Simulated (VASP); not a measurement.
Crystal: Hf2Pd2Se2Br2O3.

```
CELL_PARAMETERS angstrom
3.72613 0.00000 0.00000
-1.86306 3.22692 0.00000
0.00000 0.00000 17.00867
ATOMIC_POSITIONS crystal
Hf 0.66667 0.33333 0.93385
Hf 0.33333 0.66667 0.06615
Pd 0.00000 0.00000 0.30298
Pd 0.00000 0.00000 0.69702
Se 0.33333 0.66667 0.22649
Se 0.66667 0.33333 0.77351
Br 0.66667 0.33333 0.39862
Br 0.33333 0.66667 0.60138
O 0.33333 0.66667 0.92689
O 0.66667 0.33333 0.07311
O 0.00000 0.00000 0.00000
```

```yaml
Program: VASP 6.6.1
Task: relaxation of cell and atoms
Functional: r2SCAN
Potentials_or_basis: VASP PAW PBE potentials, release 64 (Hf_pv, Pd, Se, Br, O)
Cutoff: 660 eV
k_mesh: 6 × 6 × 2
Occupations: fermi-dirac, width 0.05 eV
Spin: no spin polarisation
```

At the start: pressure -3.4 GPa; volume 18.59 Å³/atom.

How do energy, volume and symmetry change on relaxing?

Over 26 steps the energy falls by 8.4 meV/atom and the volume is 17.72 Å³/atom (-4.7 %); space group P-3m1 (No. 164, to 0.1 Å) before and after.

The path:
| step | energy change (eV) | largest force (eV/Å) | pressure (GPa) | volume (Å³) |
| --- | --- | --- | --- | --- |
| 1 | 0.0000 | 0.2876 | -3.44 | 204.51 |
| 2 | 0.0002 | 0.4287 | 4.04 | 192.93 |
| 3 | -0.0689 | 0.3005 | 0.07 | 198.59 |
| 4 | -0.0778 | 0.1398 | 0.03 | 198.34 |
| 5 | -0.0801 | 0.1143 | 0.01 | 198.10 |
| 6 | -0.0801 | 0.1045 | 0.01 | 198.13 |
| 7 | -0.0823 | 0.0562 | -0.03 | 198.10 |
| 8 | -0.0826 | 0.0338 | -0.05 | 198.09 |
| 9 | -0.0830 | 0.0295 | 0.05 | 197.89 |
| 10 | -0.0832 | 0.0399 | 0.13 | 197.72 |
| 11 | -0.0834 | 0.0410 | 0.08 | 197.75 |
| 12 | -0.0838 | 0.0444 | -0.06 | 197.86 |
| 13 | -0.0839 | 0.0820 | -0.34 | 198.07 |
| 14 | -0.0840 | 0.0596 | -0.21 | 197.98 |
| 15 | -0.0842 | 0.0594 | -0.21 | 197.94 |
| 16 | -0.0847 | 0.0587 | -0.21 | 197.84 |
| 17 | -0.0856 | 0.0572 | -0.21 | 197.63 |
| 18 | -0.0873 | 0.0629 | -0.20 | 197.21 |
| 19 | -0.0898 | 0.0856 | -0.17 | 196.38 |
| 20 | -0.0896 | 0.1331 | -0.08 | 194.70 |
| 21 | -0.0906 | 0.1069 | -0.13 | 195.62 |
| 22 | -0.0919 | 0.0575 | 0.19 | 194.93 |
| 23 | -0.0919 | 0.0591 | 0.18 | 194.95 |
| 24 | -0.0924 | 0.0579 | -0.16 | 195.23 |
| 25 | -0.0925 | 0.0567 | -0.07 | 195.16 |
| 26 | -0.0928 | 0.0093 | -0.01 | 194.97 |

Final structure:
```xyz
11
Lattice="3.6844 0.0001 0.0001 -1.8421 3.1908 -0.0001 0.0005 -0.0003 16.5844" Properties=species:S:1:pos:R:3 pbc="T T T"
Hf    1.8428    1.0633   15.4684
Hf    0.0000    2.1273    1.1160
Pd    3.6845    0.0000    5.1183
Pd   -1.8417    3.1906   11.4661
Se    0.0001    2.1272    3.7892
Se    1.8427    1.0634   12.7952
Br    1.8425    1.0635    6.7453
Br    0.0003    2.1271    9.8391
O     0.0006    2.1269   15.3665
O     1.8422    1.0637    1.2179
O     0.0000    0.0000    0.0000
```

Caveat: the PAW data sets were made with another functional, which shifts forces and pressure a little.

Time and hardware: the r2SCAN cell relaxation behind this (11 atoms in its input) took 2.9 h of wall time on 4 MPI ranks of AMD EPYC 7R13 (Zen 3). Launch command: `mpirun -np 4 vasp_std > vasp.out`. The host was shared with other jobs, which can slow a run.
